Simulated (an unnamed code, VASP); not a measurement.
**Two plane-wave programs on Pd**

```
Pd
1.0
     2.63721    0.00000    0.00000
     0.00000    2.63721    0.00000
     0.00000    0.00000    2.63721
Pd
1
Cartesian
  0.0000 0.0000 0.0000
```

Alike in both runs: task single point; functional LDA; k mesh 14 × 14 × 14; occupations fermi-dirac, width 0.1 eV; no spin polarisation.

|  | VASP | unnamed code |
| --- | --- | --- |
| version | VASP 6.6.1 | unnamed code |
| potentials or method | VASP PAW LDA potentials, release 64 (Pd), cutoff 520 eV | plane waves (420 eV) with PAW, scalar-relativistic |
| valence electrons in the cell | 10 | 18 |

The unnamed code gave:

```
pressure (GPa) : -13.8
```

Question: Which values does VASP return?

Answer: Pressure (GPa): -13.7.

LDA's correlation is that of Perdew and Zunger in VASP and of Perdew and Wang (1992) in the unnamed code. VASP's potentials hold 10 valence electrons a cell and the unnamed code's 18, so a difference there can come from the potentials and not from the codes.
